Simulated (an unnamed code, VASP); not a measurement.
## Two plane-wave programs on MgBe2SeO2

Contents of INCAR:

```
SYSTEM = MgBe2SeO2
ALGO = Normal ; EDIFF = 1E-6
EDIFFG = -0.01 ; ENCUT = 600
GGA = PE ; IBRION = 2
ISIF = 3 ; ISMEAR = 0
LASPH = .True. ; LCHARG = .False.
LREAL = .False. ; LWAVE = .False.
NELM = 100 ; NSW = 100
PREC = Accurate ; SIGMA = 0.1
```

Contents of KPOINTS:

```
k-points
0
Gamma
  8 8 16
  0 0 0
```

Contents of POSCAR:

```
MgBe2SeO2
1.0
    2.4320348962     -7.8095614783      0.0000000000
    2.4320348962      7.8095614783      0.0000000000
    0.0000000000      0.0000000000      2.4870172880
Mg Be Se O
1 2 1 2
Direct
    0.5000000000      0.5000000000      0.5000000000
    0.5000000000      0.0000000000      0.5000000000
    0.0000000000      0.5000000000      0.5000000000
    0.0000000000      0.0000000000      0.0000000000
    0.7465309905      0.2534690095      0.0000000000
    0.2534690095      0.7465309905      0.0000000000
```

Input for the unnamed code:

```yaml
crystal:
  lattice:
    - [2.4320348962, -7.8095614783, 0.0]
    - [2.4320348962, 7.8095614783, 0.0]
    - [0.0, 0.0, 2.487017288]
  atoms:
    - { symbol: Mg, position: [0.5, 0.5, 0.5] }
    - { symbol: Be, position: [0.5, 0.0, 0.5] }
    - { symbol: Be, position: [0.0, 0.5, 0.5] }
    - { symbol: Se, position: [0.0, 0.0, 0.0] }
    - { symbol: O, position: [0.7465309905, 0.2534690095, 0.0] }
    - { symbol: O, position: [0.2534690095, 0.7465309905, 0.0] }
basis:
  ecutwfc: 420
kpoints:
  mp_grid: { grid: [8, 8, 16] }
hamiltonian:
  xc: pbe
scf:
  occupations: { method: gaussian, width: 0.1 }
output:
  forces: true
  stress: true
  eigenvalues: true
relax:
  adjacent_minimum: "off"
  f_tol: 0.01
  max_steps: 80
  cell: { stress_tol: 0.05 }
```

Change from the starting cell: species swapped into the CeAlCu2Ni2 type (Cmmm, No. 65).

Alike in both runs: task relaxation of cell and atoms; functional PBE; k mesh 8 × 8 × 16; occupations gaussian, width 0.1 eV; no spin polarisation.

|  | VASP | unnamed code |
| --- | --- | --- |
| version | VASP 6.6.1 | unnamed code |
| potentials or method | VASP PAW PBE potentials, release 64 (Mg, Be, Se, O) | scalar-relativistic, plane waves, PAW |
| plane-wave cutoff (eV) | 600 | 420 |
| valence electrons in the cell | 24 | 42 |

```csv
,VASP,unnamed code,unnamed code less VASP
"gap on the k mesh at the Fermi level, each at its own relaxed structure (eV)",none,none,-
relaxed volume (Å³/atom),15.24,15.66,+0.423
relaxed length of the cell vector where the two differ most in proportion (Å),7.886,8.087,+0.2004
```

A gap of «none» marks a metal or a gap that the smearing closes. VASP's potentials hold 24 valence electrons a cell and the unnamed code's 42, so a difference there can come from the potentials and not from the codes.

Cost of the runs:

|  | unnamed code | VASP |
| --- | --- | --- |
| wall time | 133 s | not given |
| run on | 1 thread | 1 core |
| processor | Intel Xeon 6975P-C (Granite Rapids) | Intel Xeon 6975P-C (Granite Rapids) |
| launch command | `dft run input.yaml --threads 1 --pin off --max-ram 2560MiB --backend cpu --events-out ev --progress --plain --runs-dir out` | `mpirun -np 1 vasp_std > vasp.out` |

Each run was timed once on a shared host, so it is rough. The unnamed code's time covers its whole relaxation, of 10 steps. The unnamed code was a development build. These times show the scale of the cost.
